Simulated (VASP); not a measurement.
Mo18S35 (a cell with a defect), 53 atoms in the cell. The cell holds a defect, 53 atoms: a = 9.367 Å, b = 9.367 Å, c = 12.083 Å, α = 90.00°, β = 90.00°, γ = 120.00°. 

| Quantity | Value |
| --- | --- |
| Program | VASP 6.6.1 |
| Task | single point |
| Functional | PBE |
| Potentials or basis | VASP PAW PBE potentials, release 64 (Mo_sv, S) |
| Cutoff | 400 eV |
| k mesh | 1 × 1 × 1 |
| Occupations | fermi-dirac, width 0.01 eV |
| Spin | no spin polarisation |
| Dipole correction | no |
| Further INCAR settings | LREAL = Auto; ALGO = Normal; EDIFF = 1e-06; NBANDS = 263 |

Potentials or basis: VASP PAW PBE potentials, release 64 (Mo_sv, S).

The run is started by

```console
$ cat potpaw_PBE.64/Mo_sv/POTCAR potpaw_PBE.64/S/POTCAR > POTCAR
$ mpirun -np 1 vasp_gam > vasp.out
```

Hardware: 1 thread of Intel Xeon 8259CL, with other jobs on the host.

Problem. How long does it take, and how much memory?

Solution. Wall time 15 min on 1 thread of Intel Xeon 8259CL, on a shared host, peak memory 0.62 GiB. Counts: scf iterations 20, k points 1.
